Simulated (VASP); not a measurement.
# SiPb (zincblende type) (R3m) in VASP: electric field gradients with PBE

Aim: the electric field gradients of SiPb (zincblende type) with PBE.

Program: VASP 6.6.1. These are calculated values, not measurements. Logs are shortened: lines on timing, memory, paths and dates and some standing lists are left out, and cuts for length are marked.

## 1. The cell of the first run

Symmetry: R3m, No. 160, trigonal system. The conventional cell has a = 4.469 Å, b = 4.469 Å, c = 10.783 Å, α = 90.00°, β = 90.00°, γ = 120.00°. Pb (site symmetry 3m) has 4 Si at 2.70 to 2.73 Å within 3.6 Å. Within 3.6 Å of Si (site symmetry 3m) lie 4 Pb at 2.70 to 2.73 Å.

## 2. Electric field gradients, PBE (equal xy, yz and zx shear strains of -1 %)

INCAR reads:

```
PREC     = Accurate       # precision mode
ENCUT    = 400            # plane-wave cutoff, eV
EDIFF    = 1E-8           # SCF threshold, eV
ISMEAR   = -1             # smearing method
SIGMA    = 0.03           # smearing width, eV
LREAL    = False          # projectors in reciprocal space
LASPH    = True           # aspherical terms in the spheres
NELM     = 120            # most SCF steps
ALGO     = Normal         # electronic algorithm
ISIF     = 2              # what is computed and relaxed
LWAVE    = False          # write WAVECAR
LCHARG   = False          # write CHGCAR
GGA      = PE             # functional
LEFG     = True         
NBANDS   = 16             # bands
GGA_COMPAT= False
```

KPOINTS reads:

```
regular mesh
0
Gamma
  9 9 9
```

POSCAR reads:

```
SiPb
1.0
   -0.0314418909      3.1284681415      3.1284681415
    3.1284681415     -0.0314418909      3.1284681415
    3.1284681415      3.1284681415     -0.0314418909
Pb Si
1 1
Direct
    0.0000000000      0.0000000000      0.0000000000
    0.2500000000      0.2500000000      0.2500000000
```

Potentials or basis: VASP PAW PBE potentials, release 64 (Pb_d, Si).

Launch:

```console
cat potpaw_PBE.64/Pb_d/POTCAR potpaw_PBE.64/Si/POTCAR > POTCAR
mpirun -np 1 vasp_std > vasp.out
```

OUTCAR:

```text
PREC = Accurate
   ENCUT = 400
   EDIFF = 1E-8
   ISMEAR = -1
   LREAL = False
   LASPH = True
   NELM = 120
   ISIF = 2
   GGA = PE

 ion  position               nearest neighbor table
   1  0.000  0.000  0.000-   2 2.70   2 2.73   2 2.73   2 2.73
   2  0.250  0.250  0.250-   1 2.70   1 2.73   1 2.73   1 2.73

  LATTYP: Found a trigonal (rhomboedric) cell.
 ALAT       =     4.4244337962
 COS(alpha) =     0.4899250057

  Lattice vectors:

 A1 = (  -0.0314418909,   3.1284681415,   3.1284681415)
 A2 = (   3.1284681415,  -0.0314418909,   3.1284681415)
 A3 = (   3.1284681415,   3.1284681415,  -0.0314418909)

Analysis of symmetry for initial positions (statically):
=====================================================================
 Subroutine PRICEL returns:
 Original cell was already a primitive cell.

 Routine SETGRP: Setting up the symmetry group for a
 trigonal (rhombohedral) supercell.

 Subroutine GETGRP returns: Found  6 space group operations
 (whereof  6 operations were pure point group operations)
 out of a pool of 12 trial point group operations.

The static configuration has the point symmetry C_3v.

Analysis of symmetry for dynamics (positions and initial velocities):
=====================================================================
 Subroutine PRICEL returns:
 Original cell was already a primitive cell.

 Routine SETGRP: Setting up the symmetry group for a
 trigonal (rhombohedral) supercell.

 Subroutine GETGRP returns: Found  6 space group operations
 (whereof  6 operations were pure point group operations)
 out of a pool of 12 trial point group operations.

The dynamic configuration has the point symmetry C_3v.

 Subroutine INISYM returns: Found  6 space group operations
 (whereof  6 operations are pure point group operations),
 and found     1 'primitive' translations

----------------------------------------------------------------------------------------

                                     Primitive cell

  volume of cell :      62.1618

  direct lattice vectors                    reciprocal lattice vectors
    -0.031441891  3.128468141  3.128468141    -0.157433200  0.159031506  0.159031506
     3.128468141 -0.031441891  3.128468141     0.159031506 -0.157433200  0.159031506
     3.128468141  3.128468141 -0.031441891     0.159031506  0.159031506 -0.157433200

  length of vectors
     4.424433796  4.424433796  4.424433796     0.274530968  0.274530968  0.274530968

  position of ions in fractional coordinates (direct lattice)
     0.000000000  0.000000000  0.000000000
     0.250000000  0.250000000  0.250000000

  ion indices of the primitive-cell ions
   primitive index   ion index
                 1           1
                 2           2

----------------------------------------------------------------------------------------

 KPOINTS: regular mesh

Automatic generation of k-mesh.
 Grid dimensions read from file:
 generate k-points for:    9    9    9

 Generating k-lattice:

  Cartesian coordinates                     Fractional coordinates (reciprocal lattice)
    -0.017492578  0.017670167  0.017670167     0.111111111 -0.000000000 -0.000000000
     0.017670167 -0.017492578  0.017670167    -0.000000000  0.111111111 -0.000000000
     0.017670167  0.017670167 -0.017492578    -0.000000000 -0.000000000  0.111111111

  Length of vectors
     0.030503441  0.030503441  0.030503441

  Shift w.r.t. Gamma in fractional coordinates (k-lattice)
     0.000000000  0.000000000  0.000000000

 Subroutine IBZKPT returns following result:
 ===========================================

 Found     85 irreducible k-points:

 Following reciprocal coordinates:
            Coordinates               Weight
  0.000000  0.000000  0.000000      1.000000
  0.111111 -0.000000 -0.000000      6.000000
  0.222222  0.000000  0.000000      6.000000
  0.333333  0.000000 -0.000000      6.000000
  0.444444  0.000000  0.000000      6.000000
  0.111111  0.111111  0.000000      6.000000
[... 16 lines left out ...]
 -0.333333  0.333333  0.000000      6.000000
  0.444444  0.444444 -0.000000      6.000000
 [... further k-points ...]
   k-points           NKPTS =     85   k-points in BZ     NKDIM =     85   number of bands    NBANDS=     16
   number of dos      NEDOS =    301   number of ions     NIONS =      2
   total plane-waves  NPLWV =  27000
   dimension x,y,z NGX =    30 NGY =   30 NGZ =   30
   dimension x,y,z NGXF=    60 NGYF=   60 NGZF=   60
   ions per type =               1   1
   NGX,Y,Z   is equivalent  to a cutoff of  11.27, 11.27, 11.27 a.u.
   NGXF,Y,Z  is equivalent  to a cutoff of  22.54, 22.54, 22.54 a.u.
 SYSTEM =  unknown system
   PREC   = accura    normal or accurate (medium, high low for compatibility)
   ISTART =      0    job   : 0-new  1-cont  2-samecut
   ICHARG =      2    charge: 1-file 2-atom 10-const
   ISPIN  =      1    spin polarized calculation?
   LNONCOLLINEAR =      F non collinear calculations
   LSORBIT =      F    spin-orbit coupling
   LASPH  =      T    aspherical Exc in radial PAW
   ENCUT  =  400.0 eV  29.40 Ry    5.42 a.u.   7.22  7.22  7.22*2*pi/ulx,y,z
   NELM   =    120;   NELMIN=  2; NELMDL= -5     # of ELM steps
   EDIFF  = 0.1E-07   stopping-criterion for ELM
   LREAL  =      F    real-space projection
   EDIFFG = 0.1E-06   stopping-criterion for IOM
   NSW    =      0    number of steps for IOM
   IBRION =     -1    ionic relax: 0-MD 1-quasi-New 2-CG
   NFREE  =      0    steps in history (QN), initial steepest desc. (CG)
   ISIF   =      2    stress and relaxation
   ISYM   =      2    0-nonsym 1-usesym 2-fastsym
   POTIM  = 0.5000    time-step for ionic-motion
   TEBEG  =    0.0;   TEEND  =   0.0 temperature during run
   PSTRESS=    0.0 pullay stress
   NELECT =      18.0000    total number of electrons
   NUPDOWN=      -1.0000    fix difference up-down
   EMIN   =  10.00;   EMAX   =-10.00  energy-range for DOS
   EFERMI =   0.00;   METHOD = LEGACY
   ISMEAR =    -1;   SIGMA  =   0.03  broadening in eV -4-tet -1-fermi 0-gaus
   EFERMI_NEDOS =   21; number of points for ismear=-14 and -15
   IALGO  =     38    algorithm
   IMIX   =      4    mixing-type and parameters
     AMIX     =   0.40;   BMIX     =  1.00
     AMIX_MAG =   1.60;   BMIX_MAG =  1.00
  volume/ion in A,a.u.               =      31.08       209.74
  Fermi-wavevector in a.u.,A,eV,Ry     =   1.083073  2.046712 15.960288  1.173048
  Thomas-Fermi vector in A             =   2.219131
   LORBIT       =      0    0 simple, 1 ext, 2 COOP (PROOUT), +10 PAW based schemes
   GGA     = PE    functional components
   LHFCALC =     F    Hartree Fock is set to
   AEXX    =    0.0000 exact exchange contribution
   IVDW    =     0    specifies the selected vdW correction
   LEPSILON=     F    determine dielectric tensor
   LRPA    =     F    only Hartree local field effects (RPA)
 non-spin polarized calculation
  energy-cutoff  :      400.00
  volume of cell :       62.16
 maximum number of plane-waves:      1149
 NGX is ok and might be reduce to    30
   NGX = 15   NGY = 15   NGZ = 15

 number of electron      18.0000003 magnetization

 Free energy of the ion-electron system (eV)
  ---------------------------------------------------
  ext. energy  EPLUGINS =         0.00000000
  ---------------------------------------------------
  free energy    TOTEN  =        -8.07814871 eV

  energy without entropy =       -8.07633824  energy(sigma->0) =       -8.07724347

 E-fermi :   4.6139     XC(G=0):  -8.7253

 val. band max:        4.6026189158   @ k =   0.3333   0.0000  -0.0000
 cond. band min:       4.6206805141   @ k =   0.1111  -0.0000  -0.0000
 fundamental gap:      0.0180615983
 Fermi energy:         4.6139167000

 k-point     1 :       0.0000    0.0000    0.0000
  band No.  band energies     occupation
      1     -12.1690      2.00000
      2     -12.1633      2.00000
      3     -12.1633      2.00000
      4     -12.0832      2.00000
      5     -12.0832      2.00000
      6      -6.5446      2.00000
[... 8 lines left out ...]
     15      12.7309      0.00000
     16      12.7309      0.00000

 k-point     2 :       0.1111   -0.0000   -0.0000
  band No.  band energies     occupation
      1     -12.1676      2.00000
      2     -12.1631      2.00000
      3     -12.1605      2.00000
      4     -12.0831      2.00000
      5     -12.0829      2.00000
      6      -6.4246      2.00000
[... 8 lines left out ...]
     15      12.1769      0.00000
     16      12.2281      0.00000

 k-point     3 :       0.2222    0.0000    0.0000
  band No.  band energies     occupation
      1     -12.1694      2.00000
      2     -12.1577      2.00000
      3     -12.1543      2.00000
      4     -12.0823      2.00000
      5     -12.0817      2.00000
      6      -6.0769      2.00000
[... 8 lines left out ...]
     15      11.8211      0.00000
     16      11.9223      0.00000

 k-point     4 :       0.3333    0.0000   -0.0000
  band No.  band energies     occupation
      1     -12.1733      2.00000
      2     -12.1514      2.00000
      3     -12.1484      2.00000
      4     -12.0800      2.00000
      5     -12.0790      2.00000
      6      -5.5576      2.00000
[... 8 lines left out ...]
     15      12.2124      0.00000
     16      12.3536      0.00000
[... 324 lines left out ...]
 k-point    22 :      -0.4444    0.3333    0.0000
  band No.  band energies     occupation
      1     -12.1942      2.00000
      2     -12.1255      2.00000
      3     -12.1242      2.00000
      4     -12.0953      2.00000
      5     -12.0701      2.00000
      6      -4.2131      2.00000
[... 8 lines left out ...]
     15      13.2816      0.00000
     16      15.0725      0.00000

 k-point    23 :      -0.3333    0.3333    0.0000
  band No.  band energies     occupation
      1     -12.1848      2.00000
      2     -12.1335      2.00000
      3     -12.1290      2.00000
      4     -12.0887      2.00000
      5     -12.0754      2.00000
      6      -4.3481      2.00000
[... 8 lines left out ...]
     15      12.3209      0.00000
     16      15.5855      0.00000

 k-point    24 :       0.4444    0.4444   -0.0000
  band No.  band energies     occupation
      1     -12.2069      2.00000
      2     -12.1191      2.00000
      3     -12.1142      2.00000
      4     -12.1029      2.00000
      5     -12.0649      2.00000
      6      -4.2061      2.00000
[... 8 lines left out ...]
     15      13.8400      0.00000
     16      15.2665      0.00000

 [... further k-points ...]

------------------------ aborting loop because EDIFF is reached ----------------------------------------

  FORCE on cell =-STRESS in cart. coord.  units (eV):
  Direction    XX          YY          ZZ          XY          YZ          ZX
  --------------------------------------------------------------------------------------
  -------------------------------------------------------------------------------------
  Total       -0.0204655     -0.0204655     -0.0204655      0.1875650      0.1875650      0.1875650
  in kB       -0.5274845     -0.5274845     -0.5274845      4.8343609      4.8343609      4.8343609
  external PRESSURE =      -0.5274845 kB  Pullay stress =       0.0000000 kB

 VOLUME and BASIS-vectors are now :
 -----------------------------------------------------------------------------
  energy-cutoff  :      400.00
  volume of cell :       62.16
      direct lattice vectors                 reciprocal lattice vectors
    -0.031441891  3.128468141  3.128468141    -0.157433200  0.159031506  0.159031506
     3.128468141 -0.031441891  3.128468141     0.159031506 -0.157433200  0.159031506
     3.128468141  3.128468141 -0.031441891     0.159031506  0.159031506 -0.157433200

 POSITION                                       TOTAL-FORCE (eV/Angst)
 -----------------------------------------------------------------------------------
      0.00000      0.00000      0.00000        -0.072971     -0.072971     -0.072971
      1.55637      1.55637      1.55637         0.072971      0.072971      0.072971
 -----------------------------------------------------------------------------------
    total drift:                                0.000010      0.000010      0.000010

  FREE ENERGIE OF THE ION-ELECTRON SYSTEM (eV)
  ---------------------------------------------------
  free  energy   TOTEN  =        -8.0781487078 eV

  energy  without entropy=       -8.0763382382  energy(sigma->0) =       -8.07724347

 Electric field gradients (V/A^2)
---------------------------------------------------------------------
 ion       V_xx      V_yy      V_zz      V_xy      V_xz      V_yz
---------------------------------------------------------------------
   1      -0.000    -0.000    -0.000   -17.584   -17.584   -17.584
   2      -0.000    -0.000     0.000    -1.324    -1.324    -1.324
---------------------------------------------------------------------

 Electric field gradients after diagonalization (V/A^2)
 (convention: |V_zz| > |V_xx| > |V_yy|)
----------------------------------------------------------------------
 ion       V_xx      V_yy      V_zz     asymmetry (V_yy - V_xx)/ V_zz
----------------------------------------------------------------------
   1      17.584    17.584   -35.168       0.000
   2       1.324     1.324    -2.648       0.000
----------------------------------------------------------------------

           NMR quadrupolar parameters

 Cq : quadrupolar parameter    Cq=e*Q*V_zz/h
 eta: asymmetry parameters     (V_yy - V_xx)/ V_zz
 Q  : nuclear electric quadrupole moment in mb (millibarn)
----------------------------------------------------------------------
 ion       Cq(MHz)       eta       Q (mb)
----------------------------------------------------------------------
   1      -0.085       0.000       1.000
   2      -0.006       0.000       1.000
----------------------------------------------------------------------
```

Wall time 61 s (1 thread of Intel Xeon 8481C, shared host); peak memory 0.2 GiB.

Results:

- Free energy: -8.0781 eV
- Pressure: -0.1 GPa
- Largest force: 0.126 eV/Å
- Band gap on the k mesh: zero (bands 9 and 10 overlap by 0.50 eV)
- Largest electric field gradient by atom: Pb -35.2; Si -2.6 V/Å²

Forces in eV/Å, atoms in the order of the input:
```
Pb  -0.073 -0.073 -0.073
Si   0.073  0.073  0.073
```

Levels at points of the mesh, in eV from the Fermi level:
```csv
k point,band 5,band 6,band 7,band 8,band 9,band 10,band 11,band 12,band 13,band 14
"(0.00, 0.00, 0.00)",-16.70,-11.16,-1.44,0.22,0.22,0.23,2.38,2.38,2.57,5.44
```

Electric field gradients, principal values (V/Å²):
| atom | least | middle | greatest (by size) |
| --- | --- | --- | --- |
| 1 Pb | 17.584 | 17.584 | -35.168 |
| 2 Si | 1.324 | 1.324 | -2.648 |

Caveat: the cell differs from its parent crystal (equal xy, yz and zx shear strains of -1 %); without QUAD_EFG the Cq values of the log hold for a quadrupole moment of 1 mb, not for the nuclei; spin-orbit coupling is left out, which moves the levels of the heavy elements.
